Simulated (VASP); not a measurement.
# TiOs in VASP: notebook

The runs below take TiOs through single point, with PBE.

All numbers are computed with VASP 6.6.1; they aren't measurements. Logs are shortened: lines on timing, memory, paths and dates and some standing lists are left out, and cuts for length are marked.

## Step 1: The cell of the first run

The cell holds a sheet with vacuum, 2 atoms: a = 4.362 Å, b = 4.362 Å, c = 15.000 Å, α = 90.00°, β = 90.00°, γ = 120.00°.

## Step 2: Single point, PBE

The input, INCAR:

```
SYSTEM = TiOs
ALGO     = Normal         ! electronic algorithm
DIPOL    = 0.5 0.5 0.500
EDIFF    = 1E-6           ! SCF threshold, eV
ENCUT    = 520            ! plane-wave cutoff, eV
GGA      = PE             ! functional
GGA_COMPAT= .False.      
IDIPOL   = 3            
ISIF     = 2              ! what is computed and relaxed
ISMEAR   = 0              ! smearing method
LASPH    = .True.         ! aspherical terms in the spheres
LCHARG   = .False.        ! write CHGCAR
LDIPOL   = .True.       
LREAL    = .False.        ! projectors in reciprocal space
LWAVE    = .False.        ! write WAVECAR
NBANDS   = 17             ! bands
NELM     = 120            ! most SCF steps
NELMDL   = -8           
PREC     = Accurate       ! precision mode
SIGMA    = 0.1            ! smearing width, eV
```

The input, KPOINTS:

```
k-points
0
Gamma
  6 6 1
  0 0 0
```

The input, POSCAR:

```
TiOs
1.0
    4.3623300000      0.0000000000      0.0000000000
   -2.1811650000      3.7778890000      0.0000000000
    0.0000000000      0.0000000000     15.0000000000
Ti Os
1 1
Direct
    0.6666666700      0.3333333300      0.5296819000
    0.0000000000      0.0000000000      0.4703181000
```

Potentials or basis: VASP PAW PBE potentials, release 64 (Ti_sv, Os).

Launch:

```bash
> cat potpaw_PBE.64/Ti_sv/POTCAR potpaw_PBE.64/Os/POTCAR > POTCAR
> mpirun -np 1 vasp_std > vasp.out
```

OUTCAR:

```text
SYSTEM = TiOs
   EDIFF = 1E-6
   ENCUT = 520
   GGA = PE
   ISIF = 2
   ISMEAR = 0
   LASPH = .True.
   LREAL = .False.
   NELM = 120
   NELMDL = -8
   PREC = Accurate

 ion  position               nearest neighbor table
   1  0.667  0.333  0.530-   2 2.67   2 2.67   2 2.67
   2  0.000  0.000  0.470-   1 2.67   1 2.67   1 2.67

  LATTYP: Found a hexagonal cell.
 ALAT       =     4.3623300000
 C/A-ratio  =     3.4385294097

  Lattice vectors:

 A1 = (   4.3623300000,   0.0000000000,   0.0000000000)
 A2 = (  -2.1811650000,   3.7778890000,   0.0000000000)
 A3 = (   0.0000000000,   0.0000000000,  15.0000000000)

Analysis of symmetry for initial positions (statically):
=====================================================================
 Subroutine PRICEL returns:
 Original cell was already a primitive cell.

 Routine SETGRP: Setting up the symmetry group for a
 hexagonal supercell.

 Subroutine GETGRP returns: Found  6 space group operations
 (whereof  6 operations were pure point group operations)
 out of a pool of 24 trial point group operations.

The static configuration has the point symmetry C_3v.

Analysis of symmetry for dynamics (positions and initial velocities):
=====================================================================
 Subroutine PRICEL returns:
 Original cell was already a primitive cell.

 Routine SETGRP: Setting up the symmetry group for a
 hexagonal supercell.

 Subroutine GETGRP returns: Found  6 space group operations
 (whereof  6 operations were pure point group operations)
 out of a pool of 24 trial point group operations.

The dynamic configuration has the point symmetry C_3v.

 Subroutine INISYM returns: Found  6 space group operations
 (whereof  6 operations are pure point group operations),
 and found     1 'primitive' translations

----------------------------------------------------------------------------------------

                                     Primitive cell

  volume of cell :     247.2060

  direct lattice vectors                    reciprocal lattice vectors
     4.362330000  0.000000000  0.000000000     0.229235294  0.132349045  0.000000000
    -2.181165000  3.777889000  0.000000000     0.000000000  0.264698089  0.000000000
     0.000000000  0.000000000 15.000000000     0.000000000  0.000000000  0.066666667

  length of vectors
     4.362330000  4.362330347 15.000000000     0.264698110  0.264698089  0.066666667

  position of ions in fractional coordinates (direct lattice)
[... 65 lines left out ...]
   IBRION =     -1    ionic relax: 0-MD 1-quasi-New 2-CG
   NFREE  =      0    steps in history (QN), initial steepest desc. (CG)
   ISIF   =      2    stress and relaxation
   ISYM   =      2    0-nonsym 1-usesym 2-fastsym
   POTIM  = 0.5000    time-step for ionic-motion
   TEBEG  =    0.0;   TEEND  =   0.0 temperature during run
   PSTRESS=    0.0 pullay stress
   NELECT =      20.0000    total number of electrons
   NUPDOWN=      -1.0000    fix difference up-down
   EMIN   =  10.00;   EMAX   =-10.00  energy-range for DOS
   EFERMI =   0.00;   METHOD = LEGACY
   ISMEAR =     0;   SIGMA  =   0.10  broadening in eV -4-tet -1-fermi 0-gaus
   EFERMI_NEDOS =   21; number of points for ismear=-14 and -15
   IALGO  =     38    algorithm
   IMIX   =      4    mixing-type and parameters
     AMIX     =   0.40;   BMIX     =  1.00
     AMIX_MAG =   1.60;   BMIX_MAG =  1.00
  volume/ion in A,a.u.               =     123.60       834.11
  Fermi-wavevector in a.u.,A,eV,Ry     =   0.708052  1.338024  6.821113  0.501338
  Thomas-Fermi vector in A             =   1.794265
   LORBIT       =      0    0 simple, 1 ext, 2 COOP (PROOUT), +10 PAW based schemes
   GGA     = PE    functional components
   LHFCALC =     F    Hartree Fock is set to
   AEXX    =    0.0000 exact exchange contribution
   IVDW    =     0    specifies the selected vdW correction
   LEPSILON=     F    determine dielectric tensor
   LRPA    =     F    only Hartree local field effects (RPA)
 non-spin polarized calculation
 Gauss-broadening in eV      SIGMA  =   0.10
  energy-cutoff  :      520.00
  volume of cell :      247.21
 maximum number of plane-waves:      6673
   NGX = 17   NGY = 17   NGZ = 55

 number of electron      20.0000004 magnetization

 dipolmoment           0.000000      0.000000     -0.097036 electrons x Angstroem

 Free energy of the ion-electron system (eV)
  ---------------------------------------------------
  ext. energy  EPLUGINS =         0.00000000
  ---------------------------------------------------
  free energy    TOTEN  =       -13.99465674 eV

  energy without entropy =      -13.99461865  energy(sigma->0) =      -13.99463770

 E-fermi :  -2.4107     XC(G=0):  -3.0628

 val. band max:       -2.6517355421   @ k =   0.5000   0.0000   0.0000
 cond. band min:      -2.1754289776   @ k =   0.5000   0.0000   0.0000
 fundamental gap:      0.4763065646
 Fermi energy:        -2.4107200035

 k-point     1 :       0.0000    0.0000    0.0000
  band No.  band energies     occupation
      1     -59.6006      2.00000
      2     -36.0637      2.00000
      3     -35.7188      2.00000
      4     -35.7188      2.00000
      5      -6.0845      2.00000
      6      -3.4706      2.00000
[... 117 lines left out ...]
      4     -35.7198      2.00000
      5      -3.8917      2.00000
      6      -3.8073      2.00000
[... 9 lines left out ...]
     16       0.1109      0.00000
     17       0.3451      0.00000

------------------------ aborting loop because EDIFF is reached ----------------------------------------

 vacuum level on the upper side and lower side of the slab       (xc-potential included)        -0.630         0.425

  FORCE on cell =-STRESS in cart. coord.  units (eV):
  Direction    XX          YY          ZZ          XY          YZ          ZX
  --------------------------------------------------------------------------------------
  -------------------------------------------------------------------------------------
  Total       -9.3164561     -9.3164581     -1.4262921      0.0000000      0.0000000     -0.0000000
  in kB      -60.3812858    -60.3812986     -9.2440033      0.0000000      0.0000000     -0.0000000
  external PRESSURE =     -43.3355292 kB  Pullay stress =       0.0000000 kB

 VOLUME and BASIS-vectors are now :
 -----------------------------------------------------------------------------
  energy-cutoff  :      520.00
  volume of cell :      247.21
      direct lattice vectors                 reciprocal lattice vectors
     4.362330000  0.000000000  0.000000000     0.229235294  0.132349045  0.000000000
    -2.181165000  3.777889000  0.000000000     0.000000000  0.264698089  0.000000000
     0.000000000  0.000000000 15.000000000     0.000000000  0.000000000  0.066666667

 POSITION                                       TOTAL-FORCE (eV/Angst)
 -----------------------------------------------------------------------------------
      2.18117      1.25930      7.94523         0.000000     -0.000000     -1.586345
      0.00000      0.00000      7.05477        -0.000000      0.000000      1.586345
 -----------------------------------------------------------------------------------
    total drift:                               -0.000042      0.000026      0.000538

  FREE ENERGIE OF THE ION-ELECTRON SYSTEM (eV)
  ---------------------------------------------------
  free  energy   TOTEN  =       -13.9946567389 eV

  energy  without entropy=      -13.9946186539  energy(sigma->0) =      -13.99463770

 vacuum level on the upper side and lower side of the slab         0.919         2.009
```

Wall time 49 s (1 thread of Intel Xeon 8481C, shared host); peak memory 0.33 GiB.

What came out:

| Property | Result |
| --- | --- |
| Free energy | -13.9947 eV |
| Largest force | 1.586 eV/Å |
| Band gap on the k mesh | 0.48 eV |

Forces in eV/Å, atoms in the order of the input:
```
Ti   0.000  0.000 -1.586
Os   0.000  0.000  1.586
```

Caveat: spin-orbit coupling is left out, which moves the levels of the heavy elements.

## Step 3: Single point, PBE, collinear spin

This run uses another cell than the first one.

The input, INCAR:

```
  PREC = Accurate
  ENCUT = 520
  EDIFF = 1E-6
  ISMEAR = 0
  SIGMA = 0.1
  LREAL = F
  LASPH = T
  NELM = 200
  ALGO = Normal
  ISIF = 2
  LWAVE = F
  LCHARG = F
  ISPIN = 2
  MAGMOM = 1 1
  LORBIT = 11
  LMAXMIX = 4
  LDIPOL = T
  IDIPOL = 3
  DIPOL = 0.5 0.5 0.266
  GGA = PE
  NBANDS = 21
  GGA_COMPAT = F
  NELMDL = -8
```

The input, KPOINTS:

```
regular mesh
0
Gamma
  6 6 1
```

The input, POSCAR:

```
TiOs
1.0
    2.7090805071      0.0000000000      0.0000000000
   -1.3545402535      2.3461325401      0.0000000000
    0.0000000000      0.0000000000     28.2101965095
Ti Os
1 1
Direct
    0.6666666667      0.3333333333      0.3045117691
    1.0000000000      0.0000000000      0.2272108652
```

Potentials or basis: VASP PAW PBE potentials, release 64 (Ti_sv, Os).

Launch:

```bash
> cat potpaw_PBE.64/Ti_sv/POTCAR potpaw_PBE.64/Os/POTCAR > POTCAR
> mpirun -np 1 vasp_std > vasp.out
```

OUTCAR:

```text
PREC = Accurate
   ENCUT = 520
   EDIFF = 1E-6
   ISMEAR = 0
   LREAL = F
   LASPH = T
   NELM = 200
   ISIF = 2
   ISPIN = 2
   LORBIT = 11
   GGA = PE
   NELMDL = -8

 ion  position               nearest neighbor table
   1  0.667  0.333  0.305-   2 2.68   2 2.68   2 2.68
   2  0.000  0.000  0.227-   1 2.68   1 2.68   1 2.68

  LATTYP: Found a hexagonal cell.
 ALAT       =     2.7090805071
 C/A-ratio  =    10.4131997685

  Lattice vectors:

 A1 = (   2.7090805071,   0.0000000000,   0.0000000000)
 A2 = (  -1.3545402535,   2.3461325401,   0.0000000000)
 A3 = (   0.0000000000,   0.0000000000,  28.2101965095)

Analysis of symmetry for initial positions (statically):
=====================================================================
 Subroutine PRICEL returns:
 Original cell was already a primitive cell.

 Routine SETGRP: Setting up the symmetry group for a
 hexagonal supercell.

 Subroutine GETGRP returns: Found  6 space group operations
 (whereof  6 operations were pure point group operations)
 out of a pool of 24 trial point group operations.

The static configuration has the point symmetry C_3v.

Analysis of symmetry for dynamics (positions and initial velocities):
=====================================================================
 Subroutine PRICEL returns:
 Original cell was already a primitive cell.

 Routine SETGRP: Setting up the symmetry group for a
 hexagonal supercell.

 Subroutine GETGRP returns: Found  6 space group operations
 (whereof  6 operations were pure point group operations)
 out of a pool of 24 trial point group operations.

The dynamic configuration has the point symmetry C_3v.

Analysis of structural, dynamic, and magnetic symmetry:
=====================================================================
 Subroutine PRICEL returns:
 Original cell was already a primitive cell.
[... 136 lines left out ...]
  ext. energy  EPLUGINS =         0.00000000
  ---------------------------------------------------
  free energy    TOTEN  =       -17.32636067 eV

  energy without entropy =      -17.30695527  energy(sigma->0) =      -17.31665797

 E-fermi :  -2.3608     XC(G=0):  -2.7958

 val. band max:       -2.4126544496   @ k =   0.1667   0.1667   0.0000
 cond. band min:      -2.3067646279   @ k =   0.1667   0.1667   0.0000
 fundamental gap:      0.1058898218
 Fermi energy:        -2.3608301718

 spin component 1

 k-point     1 :       0.0000    0.0000    0.0000
  band No.  band energies     occupation
      1     -59.3303      1.00000
      2     -35.5711      1.00000
      3     -35.0692      1.00000
      4     -35.0692      1.00000
      5     -10.1793      1.00000
      6      -7.4295      1.00000
[... 157 lines left out ...]
     20       7.9534      0.00000
     21       8.8262      0.00000
 Fermi energy:        -2.3608301718

 spin component 2

 k-point     1 :       0.0000    0.0000    0.0000
  band No.  band energies     occupation
      1     -58.5839      1.00000
      2     -34.9052      1.00000
      3     -34.2838      1.00000
      4     -34.2838      1.00000
      5     -10.0652      1.00000
      6      -6.7319      1.00000
[... 157 lines left out ...]
     20       8.4626      0.00000
     21       9.4563      0.00000

------------------------ aborting loop because EDIFF is reached ----------------------------------------

 vacuum level on the upper side and lower side of the slab       (xc-potential included)        -0.418         0.099

  FORCE on cell =-STRESS in cart. coord.  units (eV):
  Direction    XX          YY          ZZ          XY          YZ          ZX
  --------------------------------------------------------------------------------------
  -------------------------------------------------------------------------------------
  Total        0.4248530      0.4248530      0.1829540      0.0000000      0.0000000      0.0000000
  in kB        3.7963718      3.7963718      1.6348276      0.0000000      0.0000000      0.0000000
  external PRESSURE =       3.0758571 kB  Pullay stress =       0.0000000 kB

 VOLUME and BASIS-vectors are now :
 -----------------------------------------------------------------------------
  energy-cutoff  :      520.00
  volume of cell :      179.30
      direct lattice vectors                 reciprocal lattice vectors
     2.709080507  0.000000000  0.000000000     0.369128934  0.213116689  0.000000000
    -1.354540253  2.346132540  0.000000000     0.000000000  0.426233379  0.000000000
     0.000000000  0.000000000 28.210196510     0.000000000  0.000000000  0.035448176

 POSITION                                       TOTAL-FORCE (eV/Angst)
 -----------------------------------------------------------------------------------
      1.35454      0.78204      8.59034         0.000000     -0.000000      0.021660
      0.00000      0.00000      6.40966        -0.000000      0.000000     -0.021660
 -----------------------------------------------------------------------------------
    total drift:                                0.000000     -0.000000     -0.022256

  FREE ENERGIE OF THE ION-ELECTRON SYSTEM (eV)
  ---------------------------------------------------
  free  energy   TOTEN  =       -17.3263606747 eV

  energy  without entropy=      -17.3069552690  energy(sigma->0) =      -17.31665797

 vacuum level on the upper side and lower side of the slab         1.838         2.361

 total charge

# of ion       s       p       d       tot
------------------------------------------
    1        2.264   6.131   2.013  10.409
    2        0.701   0.556   5.962   7.218
--------------------------------------------------
tot          2.965   6.687   7.976  17.628

 magnetization (x)

# of ion       s       p       d       tot
------------------------------------------
    1        0.020   0.073   0.732   0.826
    2       -0.000  -0.001   0.197   0.195
--------------------------------------------------
tot          0.020   0.072   0.929   1.021
```

Wall time 12 min (1 thread of Intel Xeon 8481C, shared host); peak memory 0.37 GiB.

What came out:

```yaml
Free_energy: -17.3264 eV
Largest_force: 0.022 eV/Å
Net_moment: 1.51 μB per cell
Site_moments: Ti +0.83; Os +0.20 μB
Valence_electrons_inside_the_program's_atomic_spheres: Ti 10.41; Os 7.22
```

Forces in eV/Å, atoms in the order of the input:
```
Ti   0.000  0.000  0.022
Os   0.000  0.000 -0.022
```

Levels at points of the mesh, in eV from the Fermi level:
Spin up:
| k point | band 7 | band 8 | band 9 | band 10 | band 11 | band 12 | band 13 | band 14 | band 15 | band 16 |
| --- | --- | --- | --- | --- | --- | --- | --- | --- | --- | --- |
| (0.00, 0.00, 0.00) | -1.88 | -1.85 | -1.85 | -0.60 | 0.18 | 0.18 | 0.49 | 1.45 | 1.45 | 3.07 |
| (0.50, 0.00, 0.00) | -3.11 | -1.50 | -0.43 | 0.22 | 1.10 | 2.66 | 2.90 | 3.30 | 4.02 | 4.36 |
Spin down:
```
           k point  band 6  band 7  band 8  band 9  band 10  band 11  band 12  band 13
(0.00, 0.00, 0.00)   -4.37   -1.74   -1.74   -1.38     0.28     0.67     0.67     0.88
(0.50, 0.00, 0.00)   -4.14   -2.61   -0.78   -0.17     1.01     1.57     3.24     3.51
```

Caveat: the k points lie up to 0.45 Å⁻¹ apart; spin-orbit coupling is left out, which moves the levels of the heavy elements.

The gap in the log of VASP goes by the Fermi energy; the results here count the filled bands.